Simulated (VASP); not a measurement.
Input of a VASP 6.6.1 run:

File INCAR:

```
SYSTEM = NiO2
PREC = Accurate
ENCUT = 700
EDIFF = 1E-6
ISMEAR = 0
SIGMA = 0.05
LREAL = .False.
LASPH = .True.
NELM = 120
ALGO = Normal
ISIF = 2
LWAVE = .False.
LCHARG = .False.
GGA = CA
NBANDS = 22
GGA_COMPAT = .False.
```

Contents of KPOINTS:

```
Automatic mesh
0
Gamma
  12 12 6
  0 0 0
```

File POSCAR:

```
NiO2
1.0
    2.6872726493      0.0000000000      0.0000000000
   -1.3436363247      2.3272463812      0.0000000000
    0.0000000000      0.0000000000      4.4458238710
Ni O
1 2
Direct
    0.0000000000      0.0000000000      0.5000000000
    0.6666666667      0.3333333333      0.6948483030
    0.3333333333      0.6666666667      0.3051516970
```

Potentials or basis: VASP PAW LDA potentials, release 64 (Ni_sv_GW, O).

Command:

```bash
$ cat potpaw_LDA.64/Ni_sv_GW/POTCAR potpaw_LDA.64/O/POTCAR > POTCAR
$ mpirun -np 1 vasp_std > vasp.out
```

Question: Predict the largest force.

Answer: 2.297 eV/Å.

Question: What does it give for the pressure?

Answer: 28.7 GPa.

Question: What does it give for the band gap on the k mesh?

Answer: 1.02 eV (least direct gap 1.41 eV).

Stress tensor (GPa, compression positive):
```
32.69  0.00  0.00
 0.00 32.69  0.00
 0.00  0.00 20.78
```

Caveat: the stress differs along the axes, from 21 to 33 GPa; the run has no spin polarisation; forces of over 1 eV/Å act on the atoms, so gaps and moduli don't describe the material at rest. Spin polarisation is off, so any magnetic state and its effect on volume and gap are missing.

Run time: the LDA single point behind this (3 atoms in its input) needed 1.7 min of wall time on one MPI rank of Intel Xeon Platinum 8259CL (Skylake/Cascade Lake). The host was shared with other jobs.
